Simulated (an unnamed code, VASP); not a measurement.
**Two plane-wave programs on SnGe5**

```xyz
6
Lattice="0.0000 3.9998 3.9998 3.9998 0.0000 3.9998 3.9998 3.9998 0.0000" Properties=species:S:1:pos:R:3 pbc="T T T"
Sn    0.0000    0.0000    0.0000
Ge    1.9999    1.9999    1.9999
Ge    4.9950    4.9950    4.9950
Ge    4.9950    3.0045    3.0045
Ge    3.0045    4.9950    3.0045
Ge    3.0045    3.0045    4.9950
```

Change from the starting cell: species swapped into the ErCu5 type (F-43m, No. 216).

Alike in both runs: task relaxation of cell and atoms; functional PBE; k mesh 8 × 8 × 8; occupations gaussian, width 0.1 eV; no spin polarisation.

|  | VASP | unnamed code |
| --- | --- | --- |
| version | VASP 6.6.1 | unnamed code |
| potentials or method | VASP PAW PBE potentials, release 64 (Sn_d, Ge_d) | scalar-relativistic, plane waves, PAW |
| plane-wave cutoff (eV) | 600 | 420 |
| valence electrons in the cell | 84 | 84 |

VASP gave:

| Item | Value |
| --- | --- |
| gap on the k mesh at the Fermi level, each at its own relaxed structure (eV) | none |
| relaxed volume (Å³/atom) | 21.27 |
| relaxed length of the cell vector where the two differ most in proportion (Å) | 5.652 |

Which values does the unnamed code return?

gap on the k mesh at the Fermi level, each at its own relaxed structure (eV): none; relaxed volume (Å³/atom): 21.27; relaxed length of the cell vector where the two differ most in proportion (Å): 5.651.

A gap of «none» marks a metal or a gap that the smearing closes.

Run times:

|  | VASP | unnamed code |
| --- | --- | --- |
| wall time | not given | 46 s |
| run on | 1 core | 1 thread |
| processor | AMD EPYC 9R45 (Zen 5) | Intel Xeon Platinum 8259CL (Skylake/Cascade Lake) |
| launch command | `mpirun -np 1 vasp_std > vasp.out` | `dft run input.yaml --threads 1 --pin off --max-ram 2560MiB --backend cpu --events-out ev --progress --plain --runs-dir out` |

Each time is that of a single run on a shared host, so it is rough. The unnamed code's time covers its whole relaxation, of 3 steps. The unnamed code was a development build. These times show the scale of the cost.
